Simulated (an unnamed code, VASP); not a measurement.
## AlCu: VASP beside the unnamed code

The input POSCAR:

```
AlCu
1.0
    0.0000000000      2.5189918944      2.5189918944
    2.5189918944      0.0000000000      2.5189918944
    2.5189918944      2.5189918944      0.0000000000
Cu Al
1 1
Direct
    0.0000000000      0.0000000000      0.0000000000
    0.5000000000      0.5000000000      0.5000000000
```

The input INCAR.step1:

```
SYSTEM = AlCu
  PREC = Accurate
  ENCUT = 600
  ISMEAR = -1
  SIGMA = 0.08
  LREAL = .False.
  LASPH = .True.
  NELM = 100
  GGA = PE
  ALGO = Normal
  EDIFF = 1E-4
  LWAVE = .True.
  LCHARG = .False.
```

Contents of INCAR.step2:

```
SYSTEM = AlCu
  PREC = Accurate
  ENCUT = 600
  EDIFF = 1E-7
  ISMEAR = -1
  SIGMA = 0.08
  LREAL = .False.
  LASPH = .True.
  NELM = 100
  ALGO = Normal
  ISIF = 3
  LWAVE = .False.
  LCHARG = .False.
  METAGGA = R2SCAN
  LMIXTAU = .True.
  IBRION = 2
  NSW = 60
  EDIFFG = -0.005
  ISTART = 1
```

File KPOINTS:

```
regular mesh
0
Gamma
  13 13 13
  0 0 0
```

Input for the unnamed code:

```yaml
crystal:
  lattice:
    - [0.0, 2.5189918944, 2.5189918944]
    - [2.5189918944, 0.0, 2.5189918944]
    - [2.5189918944, 2.5189918944, 0.0]
  atoms:
    - { symbol: Cu, position: [0.0, 0.0, 0.0] }
    - { symbol: Al, position: [0.5, 0.5, 0.5] }
kpoints:
  mp_grid: { grid: [13, 13, 13] }
scf:
  occupations: { method: fermi_dirac, width: 0.08 }
hamiltonian:
  xc: r2scan
  pseudopotentials: { kind: paw }
output:
  forces: true
  stress: true
relax:
  f_tol: 0.005
  max_steps: 40
  cell: {}
```

Alike in both runs: task relaxation of cell and atoms; functional r2SCAN; k mesh 13 × 13 × 13; occupations fermi-dirac, width 0.08 eV; no spin polarisation.

```csv
,VASP,unnamed code
version,VASP 6.6.1,unnamed code
potentials or method,"VASP PAW PBE potentials, release 64 (Cu, Al)","PAW with the unnamed code's default frozen-core files, scalar-relativistic"
plane-wave cutoff (eV),600,500
valence electrons in the cell,14,22
```

```csv
,VASP,unnamed code,unnamed code less VASP
relaxed volume (Å³/atom),15.58,15.58,-0.002
relaxed length of the cell vector where the two differ most in proportion (Å),3.532,3.532,-0.0002
```

VASP's potentials were made for PBE, not for r2SCAN. VASP's potentials hold 14 valence electrons a cell and the unnamed code's 22, so a difference there can come from the potentials and not from the codes.

Cost of the runs:

|  | VASP | unnamed code |
| --- | --- | --- |
| wall time | not given | 21 s |
| run on | 1 core | 1 thread |
| processor | Intel Xeon 6975P-C (Granite Rapids) | Arm Neoverse V2 |
| launch command | `mpirun -np 1 vasp_std > vasp.out` | `dft run input.yaml --threads 1 --pin off --max-ram 2048MiB --backend cpu --events-out ev --progress --plain --runs-dir out` |

Each run was timed once on a shared host, so it is rough. The unnamed code's time covers its whole relaxation, of 4 steps. The unnamed code was a development build.
